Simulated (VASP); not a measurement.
# C (R-3m) in VASP: a series of runs, part 2 of 2

VASP 6.6.1. The steps go on from the part before.

## 4. Electric field gradients, PBEsol (equal xx and yy strain of -2 %)

INCAR reads:

```
SYSTEM = C
  ALGO = Normal
  EDIFF = 1E-8
  ENCUT = 520
  GGA = PS
  ISIF = 2
  ISMEAR = -1
  LASPH = .TRUE.
  LCHARG = .FALSE.
  LEFG = .TRUE.
  LREAL = .FALSE.
  LWAVE = .FALSE.
  NBANDS = 11
  NELM = 60
  PREC = Accurate
  SIGMA = 0.03
```

KPOINTS reads:

```
k-points
0
G
  17 17 17
  0 0 0
```

POSCAR reads:

```
C
1.0
    1.2034658196      0.6948213149      3.3470108394
   -1.2034658196      0.6948213149      3.3470108394
    0.0000000000     -1.3896426297      3.3470108394
C
2
Direct
    0.1640000000      0.1640000000      0.1640000000
    0.8360000000      0.8360000000      0.8360000000
```

Potentials or basis: VASP PAW PBE potentials, release 64 (C).

The run is started by

```
cat potpaw_PBE.64/C/POTCAR > POTCAR
mpirun -np 1 vasp_std > vasp.out
```

OUTCAR:

```text
SYSTEM = C
   EDIFF = 1E-8
   ENCUT = 520
   GGA = PS
   ISIF = 2
   ISMEAR = -1
   LASPH = .TRUE.
   LREAL = .FALSE.
   NELM = 60
   PREC = Accurate

 ion  position               nearest neighbor table
   1  0.164  0.164  0.164-   2 1.39   2 1.39   2 1.39
   2  0.836  0.836  0.836-   1 1.39   1 1.39   1 1.39

  LATTYP: Found a trigonal (rhomboedric) cell.
 ALAT       =     3.6240292766
 COS(alpha) =     0.7794464152

  Lattice vectors:

 A1 = (   1.2034658196,   0.6948213149,   3.3470108394)
 A2 = (  -1.2034658196,   0.6948213149,   3.3470108394)
 A3 = (   0.0000000000,  -1.3896426297,   3.3470108394)

Analysis of symmetry for initial positions (statically):
=====================================================================
 Subroutine PRICEL returns:
 Original cell was already a primitive cell.

 Routine SETGRP: Setting up the symmetry group for a
 trigonal (rhombohedral) supercell.

 Subroutine GETGRP returns: Found 12 space group operations
 (whereof 12 operations were pure point group operations)
 out of a pool of 12 trial point group operations.
[... 523 lines left out ...]
    -1.203465820  0.694821315  3.347010839    -0.415466723  0.239869824  0.099591352
     0.000000000 -1.389642630  3.347010839     0.000000000 -0.479739648  0.099591352

 POSITION                                       TOTAL-FORCE (eV/Angst)
 -----------------------------------------------------------------------------------
      0.00000      0.00000      1.64673         0.000000      0.000000      0.857187
      0.00000      0.00000      8.39430         0.000000     -0.000000     -0.857187
 -----------------------------------------------------------------------------------
    total drift:                                0.000000     -0.000000      0.000000

  FREE ENERGIE OF THE ION-ELECTRON SYSTEM (eV)
  ---------------------------------------------------
  free  energy   TOTEN  =       -19.1924300486 eV

  energy  without entropy=      -19.1924284987  energy(sigma->0) =      -19.19242927

 Electric field gradients (V/A^2)
---------------------------------------------------------------------
 ion       V_xx      V_yy      V_zz      V_xy      V_xz      V_yz
---------------------------------------------------------------------
   1     -17.734   -17.734    35.467     0.000     0.000    -0.000
   2     -17.734   -17.734    35.467    -0.000     0.000    -0.000
---------------------------------------------------------------------

 Electric field gradients after diagonalization (V/A^2)
 (convention: |V_zz| > |V_xx| > |V_yy|)
----------------------------------------------------------------------
 ion       V_xx      V_yy      V_zz     asymmetry (V_yy - V_xx)/ V_zz
----------------------------------------------------------------------
   1     -17.734   -17.734    35.467       0.000
   2     -17.734   -17.734    35.467       0.000
----------------------------------------------------------------------

           NMR quadrupolar parameters

 Cq : quadrupolar parameter    Cq=e*Q*V_zz/h
 eta: asymmetry parameters     (V_yy - V_xx)/ V_zz
 Q  : nuclear electric quadrupole moment in mb (millibarn)
----------------------------------------------------------------------
 ion       Cq(MHz)       eta       Q (mb)
----------------------------------------------------------------------
   1       0.086       0.000       1.000
   2       0.086       0.000       1.000
----------------------------------------------------------------------
```

It took 91 s on 1 thread of AMD EPYC 9R45 (Zen 5), shared host; peak memory 0.17 GiB.

What came out:

```yaml
Free_energy: -19.1924 eV
Pressure: 20.6 GPa
Largest_force: 0.857 eV/Å
Largest_electric_field_gradient_by_atom: C +35.5 V/Å²
```

Forces in eV/Å, atoms in the order of the input:
```
C    0.000  0.000  0.857
C    0.000  0.000 -0.857
```

Stress tensor (GPa, compression positive):
```
30.47  0.00  0.00
 0.00 30.47  0.00
 0.00  0.00  0.79
```

Electric field gradients, principal values (V/Å²):
| atom | least | middle | greatest (by size) |
| --- | --- | --- | --- |
| 1 C | -17.734 | -17.734 | 35.467 |
| 2 C | -17.734 | -17.734 | 35.467 |

Caveat: the cell differs from its parent crystal (equal xx and yy strain of -2 %); the stress differs along the axes, from 1 to 30 GPa; this functional lacks dispersion, which binds layers or chains, so the pressure and a relaxed spacing across them are unreliable; without QUAD_EFG the Cq values of the log hold for a quadrupole moment of 1 mb, not for the nuclei; the PAW data sets were made with another functional, which shifts forces and pressure a little.

## 5. Electric field gradients, PBEsol (8.57 Å³/atom)

This run uses another cell than the first one, of 8.57 Å³/atom.

INCAR reads:

```
  PREC = Accurate
  ENCUT = 520
  EDIFF = 1E-8
  ISMEAR = -1
  SIGMA = 0.03
  LREAL = F
  LASPH = T
  NELM = 60
  ALGO = Normal
  ISIF = 2
  LWAVE = F
  LCHARG = F
  GGA = PS
  LEFG = T
  NBANDS = 11
```

KPOINTS reads:

```
Automatic mesh
0
Gamma
  17 17 17
```

POSCAR reads:

```
C
1.0
    1.2197843106      0.7042428001      3.3245470026
   -1.2197843106      0.7042428001      3.3245470026
    0.0000000000     -1.4084856001      3.3245470026
C
2
Direct
    0.1640000000      0.1640000000      0.1640000000
    0.8360000000      0.8360000000      0.8360000000
```

Potentials or basis: VASP PAW PBE potentials, release 64 (C).

The run is started by

```
cat potpaw_PBE.64/C/POTCAR > POTCAR
mpirun -np 1 vasp_std > vasp.out
```

OUTCAR:

```text
PREC = Accurate
   ENCUT = 520
   EDIFF = 1E-8
   ISMEAR = -1
   LREAL = F
   LASPH = T
   NELM = 60
   ISIF = 2
   GGA = PS

 ion  position               nearest neighbor table
   1  0.164  0.164  0.164-   2 1.41   2 1.41   2 1.41
   2  0.836  0.836  0.836-   1 1.41   1 1.41   1 1.41

  LATTYP: Found a trigonal (rhomboedric) cell.
 ALAT       =     3.6106016754
 COS(alpha) =     0.7717362630

  Lattice vectors:

 A1 = (   1.2197843106,   0.7042428001,   3.3245470026)
 A2 = (  -1.2197843106,   0.7042428001,   3.3245470026)
 A3 = (   0.0000000000,  -1.4084856001,   3.3245470026)

Analysis of symmetry for initial positions (statically):
=====================================================================
 Subroutine PRICEL returns:
 Original cell was already a primitive cell.

 Routine SETGRP: Setting up the symmetry group for a
 trigonal (rhombohedral) supercell.

 Subroutine GETGRP returns: Found 12 space group operations
 (whereof 12 operations were pure point group operations)
 out of a pool of 12 trial point group operations.

The static configuration has the point symmetry D_3d.

Analysis of symmetry for dynamics (positions and initial velocities):
=====================================================================
 Subroutine PRICEL returns:
 Original cell was already a primitive cell.

 Routine SETGRP: Setting up the symmetry group for a
 trigonal (rhombohedral) supercell.

 Subroutine GETGRP returns: Found 12 space group operations
 (whereof 12 operations were pure point group operations)
 out of a pool of 12 trial point group operations.

The dynamic configuration has the point symmetry D_3d.

 Subroutine INISYM returns: Found 12 space group operations
[... 161 lines left out ...]
      9      18.3454      0.00000
     10      27.7070      0.00000
     11      30.9005      0.00000
[... 309 lines left out ...]
 k-point    24 :      -0.1176    0.0588    0.0000
  band No.  band energies     occupation
      1     -14.4118      2.00000
      2      -1.1940      2.00000
      3      -0.0177      2.00000
      4       0.7867      2.00000
      5       9.5096      0.00000
      6      13.7227      0.00000
      7      14.7719      0.00000
      8      15.4376      0.00000
      9      19.4537      0.00000
     10      26.6367      0.00000
     11      29.3815      0.00000

 [... further k-points ...]
[... 5 lines left out ...]
  --------------------------------------------------------------------------------------
  -------------------------------------------------------------------------------------
  Total        1.2043248      1.2043248      0.1117270      0.0000000      0.0000000     -0.0000000
  in kB      112.6069038    112.6069038     10.4467086      0.0000000      0.0000000     -0.0000000
  external PRESSURE =      78.5535054 kB  Pullay stress =       0.0000000 kB

 VOLUME and BASIS-vectors are now :
 -----------------------------------------------------------------------------
  energy-cutoff  :      520.00
  volume of cell :       17.14
      direct lattice vectors                 reciprocal lattice vectors
     1.219784311  0.704242800  3.324547003     0.409908535  0.236660803  0.100264287
    -1.219784311  0.704242800  3.324547003    -0.409908535  0.236660803  0.100264287
     0.000000000 -1.408485600  3.324547003     0.000000000 -0.473321606  0.100264287

 POSITION                                       TOTAL-FORCE (eV/Angst)
 -----------------------------------------------------------------------------------
      0.00000      0.00000      1.63568         0.000000      0.000000      0.858734
      0.00000      0.00000      8.33796         0.000000     -0.000000     -0.858734
 -----------------------------------------------------------------------------------
    total drift:                                0.000000     -0.000000      0.000000

  FREE ENERGIE OF THE ION-ELECTRON SYSTEM (eV)
  ---------------------------------------------------
  free  energy   TOTEN  =       -19.2509681737 eV

  energy  without entropy=      -19.2509641516  energy(sigma->0) =      -19.25096616

 Electric field gradients (V/A^2)
---------------------------------------------------------------------
 ion       V_xx      V_yy      V_zz      V_xy      V_xz      V_yz
---------------------------------------------------------------------
   1     -16.601   -16.601    33.202     0.000     0.000    -0.000
   2     -16.601   -16.601    33.202     0.000     0.000    -0.000
---------------------------------------------------------------------

 Electric field gradients after diagonalization (V/A^2)
 (convention: |V_zz| > |V_xx| > |V_yy|)
----------------------------------------------------------------------
 ion       V_xx      V_yy      V_zz     asymmetry (V_yy - V_xx)/ V_zz
----------------------------------------------------------------------
   1     -16.601   -16.601    33.202       0.000
   2     -16.601   -16.601    33.202       0.000
----------------------------------------------------------------------

           NMR quadrupolar parameters

 Cq : quadrupolar parameter    Cq=e*Q*V_zz/h
 eta: asymmetry parameters     (V_yy - V_xx)/ V_zz
 Q  : nuclear electric quadrupole moment in mb (millibarn)
----------------------------------------------------------------------
 ion       Cq(MHz)       eta       Q (mb)
----------------------------------------------------------------------
   1       0.080       0.000       1.000
   2       0.080       0.000       1.000
----------------------------------------------------------------------
```

stdout:

```text
POSCAR found type information on POSCAR C
 POSCAR found :  1 types and       2 ions
 scaLAPACK will be used
 -----------------------------------------------------------------------------
|                                                                             |
|                                                                             |
|     You enforced a specific xc type in the INCAR file but a different       |
|     I HOPE YOU KNOW WHAT YOU ARE DOING!                                     |
|                                                                             |
 -----------------------------------------------------------------------------

 LDA part: xc-table for (Slater+PW92), standard interpolation
 POSCAR, INCAR and KPOINTS ok, starting setup
 FFT: planning ... GRIDC
 FFT: planning ... GRID_SOFT
 FFT: planning ... GRID
 WAVECAR not read
 entering main loop
ion   1

ion   2
```

It took 84 s on 1 thread of AMD EPYC 9R45 (Zen 5), shared host; peak memory 0.17 GiB.

What came out:

- Free energy: -19.2510 eV
- Pressure: 7.9 GPa
- Largest force: 0.859 eV/Å
- Largest electric field gradient by atom: C +33.2 V/Å²

Forces in eV/Å, atoms in the order of the input:
```
C    0.000  0.000  0.859
C    0.000  0.000 -0.859
```

Electric field gradients, principal values (V/Å²):
```csv
atom,least,middle,greatest (by size)
1 C,-16.601,-16.601,33.202
2 C,-16.601,-16.601,33.202
```

Caveat: the stress differs along the axes, from 1 to 11 GPa; this functional lacks dispersion, which binds layers or chains, so the pressure and a relaxed spacing across them are unreliable; without QUAD_EFG the Cq values of the log hold for a quadrupole moment of 1 mb, not for the nuclei; the PAW data sets were made with another functional, which shifts forces and pressure a little.

## 6. Overview

```csv
cell,pressure (GPa),largest force (eV/Å)
"a = 3.586 Å, angles 39.5°, 2 atoms",14.4,0.85
"a = 3.624 Å, angles 38.8°, 2 atoms",20.6,0.86
"a = 3.611 Å, angles 39.5°, 2 atoms",7.9,0.86
```

Alike in all rows: task electric field gradients; level PBEsol; potentials or basis VASP PAW PBE potentials, release 64 (C); no spin polarisation; k mesh 17 × 17 × 17; cutoff (eV) 520; smearing fermi-dirac 0.03 eV.

Caveats: this functional lacks dispersion, which binds layers or chains, so the pressure and a relaxed spacing across them are unreliable; the PAW data sets were made with another functional, which shifts forces and pressure a little; the stress differs along the axes, from 1 to 21 GPa (at least some runs); the stress differs along the axes, from 1 to 30 GPa (at least some runs); the stress differs along the axes, from 1 to 11 GPa (at least some runs).

Absolute energies hang on the potentials; compare differences alone.
